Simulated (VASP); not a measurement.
A run of VASP 6.6.1:

The input INCAR:

```
SYSTEM = AlSi12N16
ALGO     = Normal         ! electronic algorithm
EDIFF    = 1E-6           ! SCF threshold, eV
ENCUT    = 520            ! plane-wave cutoff, eV
GGA      = PE             ! functional
GGA_COMPAT= .False.      
ISIF     = 2              ! what is computed and relaxed
ISMEAR   = -1             ! smearing method
LASPH    = .True.         ! aspherical terms in the spheres
LCHARG   = .False.        ! write CHGCAR
LREAL    = .False.        ! projectors in reciprocal space
LWAVE    = .False.        ! write WAVECAR
NBANDS   = 86             ! bands
NELECT   = 130.0        
NELM     = 120            ! most SCF steps
PREC     = Accurate       ! precision mode
SIGMA    = 0.01           ! smearing width, eV
```

The input KPOINTS:

```
Automatic mesh
0
Gamma
  1 1 1
  0.25 0.25 0.25
```

File POSCAR:

```
AlSi12N16
1.0
    7.6633883300      0.0000000000      0.0000000000
   -3.8316941700      6.6366889800      0.0000000000
    0.0000000000      0.0000000000      5.8522780000
Si N Al
12 16 1
Direct
    0.2372907613      0.8273429743      0.3733887898
    0.4071152111      0.2342018746      0.1258598788
    0.8257286134      0.5921490388      0.1256526091
    0.1740357218      0.4116099170      0.3722601695
    0.5879355393      0.7619627822      0.3724289926
    0.7659166091      0.1731089107      0.1250646330
    0.2340613404      0.8275605526      0.8758895254
    0.4110337847      0.2381271753      0.6281511234
    0.8256565304      0.5891727052      0.6284609173
    0.1739565176      0.4084045536      0.8751843299
    0.5924641520      0.7663779356      0.8750073048
    0.7617657698      0.1735725455      0.6277463237
    0.3329752731      0.6674248279      0.3701502218
    0.6661041208      0.3324781388      0.1283708669
    0.9714613841      0.6644989713      0.3772129417
    0.2982069817      0.9721052199      0.1262130746
    0.6717362460      0.7004858920      0.1245761052
    0.3365785019      0.3091942392      0.3758948225
    0.0290518650      0.3285386744      0.1247973866
    0.6936820589      0.0266553097      0.3763228609
    0.3335693072      0.6679562676      0.8725651789
    0.6663247836      0.3334093260      0.6305833387
    0.9707008423      0.6721568561      0.8759348069
    0.3077134580      0.9739544854      0.6248775263
    0.6633956424      0.6920018422      0.6247285245
    0.3278950504      0.3000753849      0.8761991484
    0.0279773161      0.3357039944      0.6236116945
    0.7017586343      0.0285583671      0.8747040042
   -0.0013150841      0.0003525855     -0.4974264722
```

Potentials or basis: VASP PAW PBE potentials, release 64 (Si, N, Al).

The run is started by

```sh
$ cat potpaw_PBE.64/Si/POTCAR potpaw_PBE.64/N/POTCAR potpaw_PBE.64/Al/POTCAR > POTCAR
$ mpirun -np 1 vasp_std > vasp.out
```

Hardware: 1 thread of Intel Xeon 8259CL (shared host).

Q: How long does it take, and how much memory?

A: Wall time 8.7 min on 1 thread of Intel Xeon 8259CL, on a shared host, peak memory 0.48 GiB. Counts: scf iterations 16, k points 6.
